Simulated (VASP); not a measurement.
# SiC (Moissanite) (P6_3mc) in VASP: settings compared

SiC (Moissanite) is run at these levels: PBEsol, PBE, LDA; tasks: dielectric tensor, elastic constants.

Program: VASP 6.6.1. These are calculated values, not measurements. Logs are shortened: lines on timing, memory, paths and dates and some standing lists are left out, and cuts for length are marked.

**1. The cell of the first run**

The structure is hexagonal, space group P6_3mc (No. 186). The conventional cell has a = 3.076 Å, b = 3.076 Å, c = 5.048 Å, α = 90.00°, β = 90.00°, γ = 120.00°. Within 2.5 Å of Si (site symmetry 3m) lie 4 C at 1.87 to 1.94 Å. C (site symmetry 3m) has 4 Si at 1.87 to 1.94 Å within 2.5 Å.

**2. Dielectric tensor, PBEsol**

File INCAR:

```
SYSTEM = SiC
ALGO = Normal
EDIFF = 1E-8
ENCUT = 520
GGA = PS
ISIF = 2
ISMEAR = 0
LASPH = .TRUE.
LCHARG = .FALSE.
LEPSILON = .TRUE.
LREAL = .FALSE.
LWAVE = .FALSE.
NELM = 60
PREC = Accurate
SIGMA = 0.01
```

File KPOINTS:

```
k-points
0
G
  10 10 5
  0 0 0
```

File POSCAR:

```
SiC
1.0
    3.0760000000      0.0000000000      0.0000000000
   -1.5380000000      2.6638941420      0.0000000000
    0.0000000000      0.0000000000      5.0480000000
Si C
2 2
Direct
    0.6666666667      0.3333333333      0.5000000000
    0.3333333333      0.6666666667      0.0000000000
    0.6666666667      0.3333333333      0.8850000000
    0.3333333333      0.6666666667      0.3850000000
```

Potentials or basis: VASP PAW PBE potentials, release 64 (Si, C).

Command:

```
> cat potpaw_PBE.64/Si/POTCAR potpaw_PBE.64/C/POTCAR > POTCAR
> mpirun -np 1 vasp_std > vasp.out
```

OUTCAR:

```text
SYSTEM = SiC
   EDIFF = 1E-8
   ENCUT = 520
   GGA = PS
   ISIF = 2
   ISMEAR = 0
   LASPH = .TRUE.
   LEPSILON = .TRUE.
   LREAL = .FALSE.
   NELM = 60
   PREC = Accurate

 ion  position               nearest neighbor table
   1  0.667  0.333  0.500-   4 1.87   4 1.87   4 1.87   3 1.94   2 3.09   2 3.09   2 3.09   2 3.09
                             2 3.09   2 3.09
   2  0.333  0.667  0.000-   3 1.87   3 1.87   3 1.87   4 1.94   1 3.09   1 3.09   1 3.09   1 3.09
                             1 3.09   1 3.09
   3  0.667  0.333  0.885-   2 1.87   2 1.87   2 1.87   1 1.94
   4  0.333  0.667  0.385-   1 1.87   1 1.87   1 1.87   2 1.94

  LATTYP: Found a hexagonal cell.
 ALAT       =     3.0760000000
 C/A-ratio  =     1.6410923277

  Lattice vectors:

 A1 = (   3.0760000000,   0.0000000000,   0.0000000000)
 A2 = (  -1.5380000000,   2.6638941420,   0.0000000000)
 A3 = (   0.0000000000,   0.0000000000,   5.0480000000)

Analysis of symmetry for initial positions (statically):
=====================================================================
 Subroutine PRICEL returns:
 Original cell was already a primitive cell.

 Routine SETGRP: Setting up the symmetry group for a
 hexagonal supercell.

 Subroutine GETGRP returns: Found 12 space group operations
 (whereof  6 operations were pure point group operations)
 out of a pool of 24 trial point group operations.

The static configuration has the point symmetry C_3v.
 The point group associated with its full space group is C_6v.

Analysis of symmetry for dynamics (positions and initial velocities):
=====================================================================
 Subroutine PRICEL returns:
 Original cell was already a primitive cell.

 Routine SETGRP: Setting up the symmetry group for a
 hexagonal supercell.

 Subroutine GETGRP returns: Found 12 space group operations
 (whereof  6 operations were pure point group operations)
 out of a pool of 24 trial point group operations.

The dynamic configuration has the point symmetry C_3v.
 The point group associated with its full space group is C_6v.

 Subroutine INISYM returns: Found 12 space group operations
 (whereof  6 operations are pure point group operations),
 and found     1 'primitive' translations

----------------------------------------------------------------------------------------

                                     Primitive cell

  volume of cell :      41.3640

  direct lattice vectors                    reciprocal lattice vectors
     3.076000000  0.000000000  0.000000000     0.325097529  0.187695146  0.000000000
    -1.538000000  2.663894142  0.000000000     0.000000000  0.375390292  0.000000000
     0.000000000  0.000000000  5.048000000     0.000000000  0.000000000  0.198098257

  length of vectors
     3.076000000  3.076000000  5.048000000     0.375390292  0.375390292  0.198098257

  position of ions in fractional coordinates (direct lattice)
     0.666666667  0.333333333  0.500000000
     0.333333333  0.666666667  0.000000000
     0.666666667  0.333333333  0.885000000
     0.333333333  0.666666667  0.385000000

  ion indices of the primitive-cell ions
   primitive index   ion index
                 1           1
                 2           2
                 3           3
                 4           4

----------------------------------------------------------------------------------------

 KPOINTS: k-points

Automatic generation of k-mesh.
 Grid dimensions read from file:
 generate k-points for:   10   10    5

 Generating k-lattice:

  Cartesian coordinates                     Fractional coordinates (reciprocal lattice)
     0.032509753  0.018769515  0.000000000     0.100000000  0.000000000  0.000000000
     0.000000000  0.037539029  0.000000000     0.000000000  0.100000000  0.000000000
     0.000000000  0.000000000  0.039619651     0.000000000  0.000000000  0.200000000

  Length of vectors
     0.037539029  0.037539029  0.039619651

  Shift w.r.t. Gamma in fractional coordinates (k-lattice)
     0.000000000  0.000000000  0.000000000

 Subroutine IBZKPT returns following result:
 ===========================================

 Found     42 irreducible k-points:

 Following reciprocal coordinates:
            Coordinates               Weight
  0.000000  0.000000  0.000000      1.000000
  0.100000 -0.000000  0.000000      6.000000
  0.200000 -0.000000  0.000000      6.000000
  0.300000  0.000000  0.000000      6.000000
  0.400000 -0.000000  0.000000      6.000000
  0.500000  0.000000  0.000000      3.000000
[... 16 lines left out ...]
  0.300000  0.100000  0.200000     24.000000
  0.400000  0.100000  0.200000     24.000000
 [... further k-points ...]
   k-points           NKPTS =     42   k-points in BZ     NKDIM =     42   number of bands    NBANDS=     12
[... 32 lines left out ...]
   ISMEAR =     0;   SIGMA  =   0.01  broadening in eV -4-tet -1-fermi 0-gaus
   EFERMI_NEDOS =   21; number of points for ismear=-14 and -15
   IALGO  =     38    algorithm
   IMIX   =      4    mixing-type and parameters
     AMIX     =   0.40;   BMIX     =  1.00
     AMIX_MAG =   1.60;   BMIX_MAG =  1.00
  volume/ion in A,a.u.               =      10.34        69.78
  Fermi-wavevector in a.u.,A,eV,Ry     =   1.192817  2.254098 19.358549  1.422813
  Thomas-Fermi vector in A             =   2.328847
   LORBIT       =      0    0 simple, 1 ext, 2 COOP (PROOUT), +10 PAW based schemes
   GGA     = PS    functional components
   LHFCALC =     F    Hartree Fock is set to
   AEXX    =    0.0000 exact exchange contribution
   IVDW    =     0    specifies the selected vdW correction
   LEPSILON=     T    determine dielectric tensor
   LRPA    =     F    only Hartree local field effects (RPA)
 non-spin polarized calculation
 Gauss-broadening in eV      SIGMA  =   0.01
  energy-cutoff  :      520.00
  volume of cell :       41.36
 maximum number of plane-waves:      1132
 NGX is ok and might be reduce to    24
   NGX = 11   NGY = 11   NGZ = 19

--------------------------------------- Ionic step        1  -------------------------------------------

 number of electron      16.0000000 magnetization

 E-fermi :   8.4677     XC(G=0): -11.4975

 val. band max:        8.3548303838   @ k =   0.0000   0.0000   0.0000
 cond. band min:      10.6757143037   @ k =   0.3000   0.3000   0.0000
 fundamental gap:      2.3208839199
 Fermi energy:         8.4677241535

 k-point     1 :       0.0000    0.0000    0.0000
  band No.  band energies     occupation
      1      -7.3866      2.00000
      2      -3.8469      2.00000
      3      -0.4022      2.00000
      4       6.7980      2.00000
      5       6.7980      2.00000
      6       8.0839      2.00000
      7       8.0839      2.00000
      8       8.3548      2.00000
      9      12.9235      0.00000
     10      14.3269      0.00000
     11      14.7905      0.00000
     12      14.7905      0.00000
[... 331 lines left out ...]
 k-point    24 :       0.4000    0.1000    0.2000
  band No.  band energies     occupation
      1      -4.0017      2.00000
      2      -2.4664      2.00000
      3       0.0186      2.00000
      4       1.5120      2.00000
      5       3.5725      2.00000
      6       4.3866      2.00000
      7       5.7801      2.00000
      8       6.1328      2.00000
      9      11.8544      0.00000
     10      12.1204      0.00000
     11      15.1021      0.00000
     12      15.4437      0.00000

 [... further k-points ...]

  FORCE on cell =-STRESS in cart. coord.  units (eV):
  Direction    XX          YY          ZZ          XY          YZ          ZX
  --------------------------------------------------------------------------------------
  -------------------------------------------------------------------------------------
  Total        0.5852047      0.5852047     -0.6931105      0.0000000      0.0000000      0.0000000
  in kB       22.6670895     22.6670895    -26.8466714      0.0000000      0.0000000      0.0000000
  external PRESSURE =       6.1625025 kB  Pullay stress =       0.0000000 kB

 VOLUME and BASIS-vectors are now :
 -----------------------------------------------------------------------------
  energy-cutoff  :      520.00
  volume of cell :       41.36
      direct lattice vectors                 reciprocal lattice vectors
     3.076000000  0.000000000  0.000000000     0.325097529  0.187695146  0.000000000
    -1.538000000  2.663894142  0.000000000     0.000000000  0.375390292  0.000000000
     0.000000000  0.000000000  5.048000000     0.000000000  0.000000000  0.198098257

 POSITION                                       TOTAL-FORCE (eV/Angst)
 -----------------------------------------------------------------------------------
      1.53800      0.88796      2.52400         0.000000      0.000000      0.751138
     -0.00000      1.77593      0.00000        -0.000000      0.000000      0.751138
      1.53800      0.88796      4.46748        -0.000000     -0.000000     -0.751138
     -0.00000      1.77593      1.94348         0.000000      0.000000     -0.751138
 -----------------------------------------------------------------------------------
    total drift:                                0.000000      0.000000     -0.000168

  FREE ENERGIE OF THE ION-ELECTRON SYSTEM (eV)
  ---------------------------------------------------
  free  energy   TOTEN  =       -31.7858529084 eV

  energy  without entropy=      -31.7858529084  energy(sigma->0) =      -31.78585291

 HEAD OF MICROSCOPIC STATIC DIELECTRIC TENSOR (INDEPENDENT PARTICLE, excluding Hartree and local field effects)
 ------------------------------------------------------
           7.302748     0.000000     0.000000
           0.000000     7.302748     0.000000
           0.000000     0.000000     7.876121
 ------------------------------------------------------

 Free energy of the ion-electron system (eV)
  ---------------------------------------------------
  ---------------------------------------------------
  free energy    TOTEN  =        -0.73083900 eV

  energy without entropy =       -0.73083900

------------------------ aborting loop because EDIFF is reached ----------------------------------------

--------------------------------------- Ionic step        2  -------------------------------------------

------------------------ aborting loop because EDIFF is reached ----------------------------------------

--------------------------------------- Ionic step        3  -------------------------------------------

 Free energy of the ion-electron system (eV)
  ---------------------------------------------------
  ---------------------------------------------------
  free energy    TOTEN  =        -0.80164802 eV

  energy without entropy =       -0.80164802

------------------------ aborting loop because EDIFF is reached ----------------------------------------

 PIEZOELECTRIC TENSOR FIELD DIRECTION 3  (e Angst)
 -----------------------------------------------------------------------------
     1.26578  0.00000 -0.00000           (  0.05742  0.00000  0.00000)
     0.00000  1.26578  0.00000           (  0.00000  0.05742  0.00000)
     0.00000 -0.00000 -1.97978           (  0.00000  0.00000 -0.12056)

 PIEZOELECTRIC TENSOR FIELD DIRECTION 3  (C/m^2)
 -----------------------------------------------------------------------------
     0.49028  0.00000 -0.00000
     0.00000  0.49028  0.00000
     0.00000 -0.00000 -0.76684

 MACROSCOPIC STATIC DIELECTRIC TENSOR (including local field effects in DFT)
 ------------------------------------------------------
           7.000905     0.000000     0.000000
          -0.000000     7.000905     0.000000
           0.000000     0.000000     7.592052
 ------------------------------------------------------

 PIEZOELECTRIC TENSOR (including local field effects)  for field in x, y, z        (e  Angst)
          XX          YY          ZZ          XY          YZ          ZX
  --------------------------------------------------------------------------------
  x     0.00000     0.00000     0.00000    -0.00000     0.00000     1.45177
  y    -0.00000     0.00000     0.00000    -0.00000     1.45177     0.00000
  z     1.26578     1.26578    -1.97978     0.00000     0.00000     0.00000

 PIEZOELECTRIC TENSOR (including local field effects)  for field in x, y, z        (C/m^2)
          XX          YY          ZZ          XY          YZ          ZX
  --------------------------------------------------------------------------------
  x     0.00000     0.00000     0.00000    -0.00000     0.00000     0.56232
  y    -0.00000     0.00000     0.00000    -0.00000     0.56232     0.00000
  z     0.49028     0.49028    -0.76684     0.00000     0.00000     0.00000

 BORN EFFECTIVE CHARGES (including local field effects) (in |e|, cummulative output)
 ---------------------------------------------------------------------------------
 ion    1
    1     2.67006     0.00000     0.00000
    2    -0.00000     2.67006     0.00000
    3     0.00000    -0.00000     2.91960
 ion    2
    1     2.67006     0.00000     0.00000
    2     0.00000     2.67006     0.00000
    3     0.00000     0.00000     2.91960
 ion    3
    1    -2.67006     0.00000     0.00000
    2    -0.00000    -2.67006     0.00000
    3     0.00000     0.00000    -2.91960
 ion    4
    1    -2.67006     0.00000     0.00000
    2     0.00000    -2.67006     0.00000
    3     0.00000    -0.00000    -2.91960
```

Run time: 3.5 min. Hardware: 1 thread of Intel Xeon Platinum 8375C at 2.90GHz (Ice Lake), shared host; peak memory 0.29 GiB.

Results:

- Band gap on the k mesh: 2.32 eV, indirect (least direct gap 3.96 eV)
- Electronic dielectric tensor (diagonal): 7.00, 7.00, 7.59
- Born charges (mean of the diagonal): Si +2.75; C -2.75 e

Electronic dielectric tensor:
```
7.00 0.00 0.00
0.00 7.00 0.00
0.00 0.00 7.59
```

Born effective charge tensors (e):
atom 1, Si
```
2.67 0.00 0.00
0.00 2.67 0.00
0.00 0.00 2.92
```
atom 2, Si
```
2.67 0.00 0.00
0.00 2.67 0.00
0.00 0.00 2.92
```
atom 3, C
```
-2.67  0.00  0.00
 0.00 -2.67  0.00
 0.00  0.00 -2.92
```
atom 4, C
```
-2.67  0.00  0.00
 0.00 -2.67  0.00
 0.00  0.00 -2.92
```

Caveat: the PAW data sets were made with another functional, which shifts forces and pressure a little.

**3. Elastic constants, PBE**

File INCAR:

```
SYSTEM = SiC
  ALGO = Normal
  EDIFF = 1E-8
  ENCUT = 600
  GGA = PE
  GGA_COMPAT = .FALSE.
  IBRION = 6
  ISIF = 3
  ISMEAR = 0
  LASPH = .TRUE.
  LCHARG = .FALSE.
  LREAL = .FALSE.
  LWAVE = .FALSE.
  NELM = 120
  NFREE = 2
  NSW = 1
  POTIM = 0.015
  PREC = Accurate
  SIGMA = 0.01
```

File KPOINTS:

```
k-points
0
G
  7 7 4
  0 0 0
```

POSCAR is that of step 2.

Potentials or basis: VASP PAW PBE potentials, release 64 (Si, C).

Command:

```
> cat potpaw_PBE.64/Si/POTCAR potpaw_PBE.64/C/POTCAR > POTCAR
> mpirun -np 1 vasp_std > vasp.out
```

Wall time 12 min (1 thread of AMD EPYC 7R43 (Zen 3), shared host); peak memory 0.2 GiB.

Results (log left out):

| Property | Result |
| --- | --- |
| Voigt bulk modulus | 225 GPa |
| Highest phonon frequency at Γ, LO-TO splitting left out | 828 cm⁻¹ |

Phonon frequencies in cm⁻¹ (negative: imaginary):
```csv
q point,frequencies
"(0.000, 0.000, 0.000)",0 0 0 261 261 556 684 787 796 796 828 828
```

Elastic tensor in Voigt notation (GPa, in the Cartesian axes of the cell as first typed):
```
524 123  59   0   0   0
123 524  59   0   0   0
 59  59 496   0   0   0
  0   0   0 156   0   0
  0   0   0   0 156   0
  0   0   0   0   0 200
```

Clamped-ion elastic tensor (GPa):
```
584  93  41   0   0   0
 93 584  41   0   0   0
 41  41 520   0   0   0
  0   0   0 168   0   0
  0   0   0   0 168   0
  0   0   0   0   0 245
```

Note on the elastic constants: the pressures along x, y and z are 5.1, 5.1 and 0.23 GPa, from OUTCAR's first "in kB" line. That line isn't among those quoted here. With IBRION = 6, VASP's tables follow a convention in which the nine constants of the upper-left block (C11, C12, …, C33) lack the cell's pressure, while stability, moduli and sound speeds follow from the slopes of stress against strain, which include it. So each of those nine had the mean of the pressures along its two axes added, and the others, such as C44, are unchanged. For a stress that isn't hydrostatic this is approximate, and the constants may still be off by about 4.9 GPa. That makes C11 524 GPa in place of 519, and the Voigt bulk modulus 225 GPa in place of 222.

Caveat: the cell is under stress, which shifts elastic constants.

**4. Dielectric tensor, LDA**

File INCAR:

```
SYSTEM = SiC
PREC = Accurate
ENCUT = 520
EDIFF = 1E-8
ISMEAR = 0
SIGMA = 0.01
LREAL = .False.
LASPH = .True.
NELM = 100
ALGO = Normal
ISIF = 2
LWAVE = .False.
LCHARG = .False.
LEPSILON = .True.
```

File KPOINTS:

```
regular mesh
0
Gamma
  10 10 5
  0 0 0
```

POSCAR is that of step 3.

Potentials or basis: VASP PAW LDA potentials, release 64 (Si, C).

Command:

```
> cat potpaw_LDA.64/Si/POTCAR potpaw_LDA.64/C/POTCAR > POTCAR
> mpirun -np 1 vasp_std > vasp.out
```

OUTCAR:

```text
SYSTEM = SiC
   PREC = Accurate
   ENCUT = 520
   EDIFF = 1E-8
   ISMEAR = 0
   LREAL = .False.
   LASPH = .True.
   NELM = 100
   ISIF = 2
   LEPSILON = .True.

 ion  position               nearest neighbor table
   1  0.667  0.333  0.500-   4 1.87   4 1.87   4 1.87   3 1.94   2 3.09   2 3.09   2 3.09   2 3.09
                             2 3.09   2 3.09
   2  0.333  0.667  0.000-   3 1.87   3 1.87   3 1.87   4 1.94   1 3.09   1 3.09   1 3.09   1 3.09
                             1 3.09   1 3.09
   3  0.667  0.333  0.885-   2 1.87   2 1.87   2 1.87   1 1.94
   4  0.333  0.667  0.385-   1 1.87   1 1.87   1 1.87   2 1.94

  LATTYP: Found a hexagonal cell.
 ALAT       =     3.0760000000
 C/A-ratio  =     1.6410923277

  Lattice vectors:

 A1 = (   3.0760000000,   0.0000000000,   0.0000000000)
 A2 = (  -1.5380000000,   2.6638941420,   0.0000000000)
[... 625 lines left out ...]
          -0.000000     0.000000     7.486502
 ------------------------------------------------------

 PIEZOELECTRIC TENSOR (including local field effects)  for field in x, y, z        (e  Angst)
          XX          YY          ZZ          XY          YZ          ZX
  --------------------------------------------------------------------------------
  x     0.00000    -0.00000     0.00000    -0.00000     0.00000     1.43451
  y    -0.00000     0.00000    -0.00000     0.00000     1.43451     0.00000
  z     1.26347     1.26347    -1.97798     0.00000     0.00000     0.00000

 PIEZOELECTRIC TENSOR (including local field effects)  for field in x, y, z        (C/m^2)
          XX          YY          ZZ          XY          YZ          ZX
  --------------------------------------------------------------------------------
  x     0.00000    -0.00000     0.00000    -0.00000     0.00000     0.55564
  y    -0.00000     0.00000    -0.00000     0.00000     0.55564     0.00000
  z     0.48939     0.48939    -0.76614     0.00000     0.00000     0.00000

 BORN EFFECTIVE CHARGES (including local field effects) (in |e|, cummulative output)
 ---------------------------------------------------------------------------------
 ion    1
    1     2.66877     0.00000     0.00000
    2     0.00000     2.66877     0.00000
    3     0.00000     0.00000     2.91185
 ion    2
    1     2.66877     0.00000     0.00000
    2    -0.00000     2.66877     0.00000
    3     0.00000     0.00000     2.91185
 ion    3
    1    -2.66877    -0.00000     0.00000
    2    -0.00000    -2.66877     0.00000
    3     0.00000    -0.00000    -2.91185
 ion    4
    1    -2.66877     0.00000    -0.00000
    2     0.00000    -2.66877     0.00000
    3     0.00000     0.00000    -2.91185
```

Run time: 3.9 min. Hardware: 1 thread of AMD EPYC 9R45 (Zen 5), shared host; peak memory 0.25 GiB.

What came out:

| Item | Value |
| --- | --- |
| Band gap on the k mesh | 2.36 eV, indirect (least direct gap 3.98 eV) |
| Electronic dielectric tensor (diagonal) | 6.92, 6.92, 7.49 |
| Born charges (mean of the diagonal) | Si +2.75; C -2.75 e |

Electronic dielectric tensor:
```
6.92 0.00 0.00
0.00 6.92 0.00
0.00 0.00 7.49
```

Born effective charge tensors (e):
atom 1, Si
```
2.67 0.00 0.00
0.00 2.67 0.00
0.00 0.00 2.91
```
atom 2, Si
```
2.67 0.00 0.00
0.00 2.67 0.00
0.00 0.00 2.91
```
atom 3, C
```
-2.67  0.00  0.00
 0.00 -2.67  0.00
 0.00  0.00 -2.91
```
atom 4, C
```
-2.67  0.00  0.00
 0.00 -2.67  0.00
 0.00  0.00 -2.91
```

A k mesh can miss the band edges. LDA gaps usually lie below the measured ones, often by a third to a half.

**5. Overview**

| task | level | potentials or basis | k mesh | cutoff (eV) | ions in elastic constants | gap on the mesh (eV) |
| --- | --- | --- | --- | --- | --- | --- |
| dielectric tensor | PBEsol | VASP PAW PBE potentials, release 64 (Si, C) | 10 × 10 × 5 | 520 | - | 2.32 |
| elastic constants | PBE | VASP PAW PBE potentials, release 64 (Si, C) | 7 × 7 × 4 | 600 | relaxed | - |
| dielectric tensor | LDA | VASP PAW LDA potentials, release 64 (Si, C) | 10 × 10 × 5 | 520 | - | 2.36 |

Alike in all rows: no spin polarisation; cell as given; smearing gaussian 0.01 eV.

Caveats: the PAW data sets were made with another functional, which shifts forces and pressure a little (some runs); the cell is under stress, which shifts elastic constants (some runs).

Total energies depend on the potentials used, so only differences within one code and one set of settings carry meaning.
